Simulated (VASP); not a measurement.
# TiC (Fm-3m) in VASP: single point with PBE

Aim: the single point of TiC with PBE.

Program: VASP 6.6.1. These are calculated values, not measurements. Logs are shortened: lines on timing, memory, paths and dates and some standing lists are left out, and cuts for length are marked.

### 1 The cell of the first run

The structure is cubic, space group Fm-3m (No. 225). The conventional cell has a = 4.318 Å, b = 4.318 Å, c = 4.318 Å, α = 90.00°, β = 90.00°, γ = 90.00°. Ti (site symmetry m-3m) has 6 C at 2.16 Å within 2.9 Å. Within 2.9 Å of C (site symmetry m-3m) lie 6 Ti at 2.16 Å.

### 2 Single point, PBE

Contents of INCAR:

```
SYSTEM = TiC
  PREC = Accurate
  ENCUT = 600
  EDIFF = 1E-6
  ISMEAR = 1
  SIGMA = 0.05
  LREAL = .False.
  LASPH = .True.
  NELM = 120
  ALGO = Normal
  ISIF = 2
  LWAVE = .False.
  LCHARG = .False.
  GGA = PE
  NBANDS = 15
  GGA_COMPAT = .False.
```

Contents of KPOINTS:

```
regular mesh
0
Gamma
  17 17 17
  0 0 0
```

Contents of POSCAR:

```
TiC
1.0
    0.0000000000      2.1591160564      2.1591160564
    2.1591160564      0.0000000000      2.1591160564
    2.1591160564      2.1591160564      0.0000000000
Ti C
1 1
Direct
    0.0000000000      0.0000000000      0.0000000000
    0.5000000000      0.5000000000      0.5000000000
```

Potentials or basis: VASP PAW PBE potentials, release 64 (Ti_sv, C).

Run with:

```sh
$ cat potpaw_PBE.64/Ti_sv/POTCAR potpaw_PBE.64/C/POTCAR > POTCAR
$ mpirun -np 1 vasp_std > vasp.out
```

OUTCAR:

```text
SYSTEM = TiC
   PREC = Accurate
   ENCUT = 600
   EDIFF = 1E-6
   ISMEAR = 1
   LREAL = .False.
   LASPH = .True.
   NELM = 120
   ISIF = 2
   GGA = PE

 ion  position               nearest neighbor table
   1  0.000  0.000  0.000-   2 2.16   2 2.16   2 2.16   2 2.16   2 2.16   2 2.16
   2  0.500  0.500  0.500-   1 2.16   1 2.16   1 2.16   1 2.16   1 2.16   1 2.16

  LATTYP: Found a face centered cubic cell.
 ALAT       =     4.3182321128

  Lattice vectors:

 A1 = (   0.0000000000,   2.1591160564,   2.1591160564)
 A2 = (   2.1591160564,   0.0000000000,   2.1591160564)
 A3 = (   2.1591160564,   2.1591160564,   0.0000000000)

Analysis of symmetry for initial positions (statically):
=====================================================================
 Subroutine PRICEL returns:
 Original cell was already a primitive cell.

 Routine SETGRP: Setting up the symmetry group for a
 face centered cubic supercell.

 Subroutine GETGRP returns: Found 48 space group operations
 (whereof 48 operations were pure point group operations)
 out of a pool of 48 trial point group operations.

The static configuration has the point symmetry O_h .

Analysis of symmetry for dynamics (positions and initial velocities):
=====================================================================
 Subroutine PRICEL returns:
 Original cell was already a primitive cell.

 Routine SETGRP: Setting up the symmetry group for a
 face centered cubic supercell.

 Subroutine GETGRP returns: Found 48 space group operations
 (whereof 48 operations were pure point group operations)
 out of a pool of 48 trial point group operations.

The dynamic configuration has the point symmetry O_h .

 Subroutine INISYM returns: Found 48 space group operations
 (whereof 48 operations are pure point group operations),
 and found     1 'primitive' translations

----------------------------------------------------------------------------------------

                                     Primitive cell

  volume of cell :      20.1307

  direct lattice vectors                    reciprocal lattice vectors
     0.000000000  2.159116056  2.159116056    -0.231576250  0.231576250  0.231576250
     2.159116056  0.000000000  2.159116056     0.231576250 -0.231576250  0.231576250
     2.159116056  2.159116056  0.000000000     0.231576250  0.231576250 -0.231576250

  length of vectors
     3.053451210  3.053451210  3.053451210     0.401101831  0.401101831  0.401101831

  position of ions in fractional coordinates (direct lattice)
     0.000000000  0.000000000  0.000000000
     0.500000000  0.500000000  0.500000000

  ion indices of the primitive-cell ions
   primitive index   ion index
                 1           1
                 2           2

[... 87 lines left out ...]
   EFERMI_NEDOS =   21; number of points for ismear=-14 and -15
   IALGO  =     38    algorithm
   IMIX   =      4    mixing-type and parameters
     AMIX     =   0.40;   BMIX     =  1.00
     AMIX_MAG =   1.60;   BMIX_MAG =  1.00
  volume/ion in A,a.u.               =      10.07        67.92
  Fermi-wavevector in a.u.,A,eV,Ry     =   1.516453  2.865680 31.288345  2.299628
  Thomas-Fermi vector in A             =   2.625840
   LORBIT       =      0    0 simple, 1 ext, 2 COOP (PROOUT), +10 PAW based schemes
   GGA     = PE    functional components
   LHFCALC =     F    Hartree Fock is set to
   AEXX    =    0.0000 exact exchange contribution
   IVDW    =     0    specifies the selected vdW correction
   LEPSILON=     F    determine dielectric tensor
   LRPA    =     F    only Hartree local field effects (RPA)
 non-spin polarized calculation
 Methfessel and Paxton  Order N= 1 SIGMA  =   0.05
  energy-cutoff  :      600.00
  volume of cell :       20.13
 maximum number of plane-waves:       688
   NGX = 13   NGY = 13   NGZ = 13

 number of electron      16.0000002 magnetization

 Free energy of the ion-electron system (eV)
  ---------------------------------------------------
  ext. energy  EPLUGINS =         0.00000000
  ---------------------------------------------------
  free energy    TOTEN  =       -18.70739149 eV

  energy without entropy =      -18.70749127  energy(sigma->0) =      -18.70742475

 E-fermi :   9.5216     XC(G=0): -12.7454

 val. band max:        9.4962331158   @ k =   0.2941   0.2353   0.0000
 cond. band min:       9.5513610567   @ k =  -0.0588   0.0588   0.0000
 fundamental gap:      0.0551279408
 Fermi energy:         9.5216049393

 k-point     1 :       0.0000    0.0000    0.0000
  band No.  band energies     occupation
      1     -47.0437      2.00000
      2     -23.0634      2.00000
      3     -23.0634      2.00000
      4     -23.0634      2.00000
      5      -2.9194      2.00000
      6      10.2162     -0.00000
      7      10.2162     -0.00000
      8      10.2162     -0.00000
      9      11.2086      0.00000
     10      11.2086      0.00000
     11      11.2086      0.00000
     12      11.2515      0.00000
     13      11.2515      0.00000
     14      20.1376      0.00000
[... 401 lines left out ...]
      2     -23.1630      2.00000
      3     -23.0867      2.00000
      4     -23.0674      2.00000
      5      -2.4321      2.00000
      6       8.5440      2.00000
      7       8.8359      2.00000
      8       9.0257      2.00000
      9      10.4953     -0.00000
     10      11.0329      0.00000
     11      12.0429      0.00000
     12      13.0604      0.00000
     13      14.1118      0.00000
     14      20.8778      0.00000
     15      23.6608      0.00000

 [... further k-points ...]

------------------------ aborting loop because EDIFF is reached ----------------------------------------

  FORCE on cell =-STRESS in cart. coord.  units (eV):
  Direction    XX          YY          ZZ          XY          YZ          ZX
  --------------------------------------------------------------------------------------
  -------------------------------------------------------------------------------------
  Total        0.3425756      0.3425756      0.3425756      0.0000000      0.0000000      0.0000000
  in kB       27.2652217     27.2652217     27.2652217      0.0000000      0.0000000      0.0000000
  external PRESSURE =      27.2652217 kB  Pullay stress =       0.0000000 kB

 VOLUME and BASIS-vectors are now :
 -----------------------------------------------------------------------------
  energy-cutoff  :      600.00
  volume of cell :       20.13
      direct lattice vectors                 reciprocal lattice vectors
     0.000000000  2.159116056  2.159116056    -0.231576250  0.231576250  0.231576250
     2.159116056  0.000000000  2.159116056     0.231576250 -0.231576250  0.231576250
     2.159116056  2.159116056  0.000000000     0.231576250  0.231576250 -0.231576250

 POSITION                                       TOTAL-FORCE (eV/Angst)
 -----------------------------------------------------------------------------------
      0.00000      0.00000      0.00000         0.000000     -0.000000      0.000000
      2.15912      2.15912      2.15912        -0.000000      0.000000     -0.000000
 -----------------------------------------------------------------------------------
    total drift:                                0.000000     -0.000000     -0.000000

  FREE ENERGIE OF THE ION-ELECTRON SYSTEM (eV)
  ---------------------------------------------------
  free  energy   TOTEN  =       -18.7073914912 eV

  energy  without entropy=      -18.7074912714  energy(sigma->0) =      -18.70742475
```

OSZICAR:

```text
N       E                     dE             d eps       ncg     rms          rms(c)
DAV:   1     0.126531594058E+03    0.12653E+03   -0.88116E+03  4958   0.142E+03
DAV:   2    -0.161953951172E+02   -0.14273E+03   -0.13396E+03  5342   0.354E+02
DAV:   3    -0.240183190821E+02   -0.78229E+01   -0.76985E+01  6411   0.809E+01
DAV:   4    -0.242897937215E+02   -0.27147E+00   -0.27116E+00  6226   0.136E+01
DAV:   5    -0.242959018245E+02   -0.61081E-02   -0.61072E-02  6366   0.183E+00    0.184E+01
DAV:   6    -0.193071649266E+02    0.49887E+01   -0.11773E+01  7014   0.564E+01    0.686E+00
DAV:   7    -0.187402323585E+02    0.56693E+00   -0.21061E+00  5812   0.206E+01    0.497E+00
DAV:   8    -0.187164822303E+02    0.23750E-01   -0.10543E-01  5667   0.352E+00    0.335E+00
DAV:   9    -0.187102923702E+02    0.61899E-02   -0.91352E-02  6719   0.408E+00    0.727E-01
DAV:  10    -0.187094138807E+02    0.87849E-03   -0.10882E-02  6495   0.131E+00    0.639E-01
DAV:  11    -0.187075130862E+02    0.19008E-02   -0.28214E-03  5748   0.779E-01    0.181E-01
DAV:  12    -0.187074002734E+02    0.11281E-03   -0.28322E-04  6472   0.199E-01    0.389E-02
DAV:  13    -0.187073914150E+02    0.88583E-05   -0.41915E-05  5585   0.554E-02    0.685E-03
DAV:  14    -0.187073914912E+02   -0.76119E-07   -0.91239E-07  4448   0.118E-02
   1 F= -.18707391E+02 E0= -.18707425E+02  d E =0.997802E-04
```

Run time: 34 s. Hardware: 1 thread of Intel Xeon 8481C, shared host; peak memory 0.19 GiB.

Results:

| Property | Result |
| --- | --- |
| Free energy | -18.7074 eV |
| Pressure | 2.7 GPa |
| Band gap on the k mesh | zero (bands 8 and 9 overlap by 1.10 eV) |

Levels at points of the mesh, in eV from the Fermi level:
```tsv
k point	band 4	band 5	band 6	band 7	band 8	band 9	band 10	band 11	band 12	band 13
(0.00, 0.00, 0.00)	-32.59	-12.44	0.69	0.69	0.69	1.69	1.69	1.69	1.73	1.73
```

The gap in the log of VASP goes by the Fermi energy; the results here count the filled bands.